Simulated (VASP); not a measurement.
C, 2 atoms in the cell. Symmetry: Fmmm, No. 69, orthorhombic system. Conventional cell: a = 2.410 Å, b = 5.004 Å, c = 6.642 Å, α = 90.00°, β = 90.00°, γ = 90.00°. Within 2.0 Å of C (site symmetry m2m) lie 3 C at 1.47 to 1.67 Å. 

* Program: VASP 6.6.1
* Task: single point
* Functional: PBE
* Dispersion: D3(BJ)
* Potentials or basis: VASP PAW PBE potentials, release 64 (C)
* Cutoff: 520 eV
* k mesh: 18 × 18 × 18
* Occupations: gaussian, width 0.03 eV
* Spin: no spin polarisation
* Dipole correction: no
* Further INCAR settings: ALGO = Normal; EDIFF = 1e-06; NBANDS = 11

Potentials or basis: VASP PAW PBE potentials, release 64 (C).

Run with:

```bash
$ cat potpaw_PBE.64/C/POTCAR > POTCAR
$ mpirun -np 1 vasp_std > vasp.out
```

Hardware: 1 thread of Oxide Virtual Turin-like Processor (shared host).

Question: How long does it take, and how much memory?

Answer: Run time: 2.7 min on 1 thread of Oxide Virtual Turin-like Processor (shared host), peak memory 0.25 GiB. Counts: scf iterations 12, k points 865.
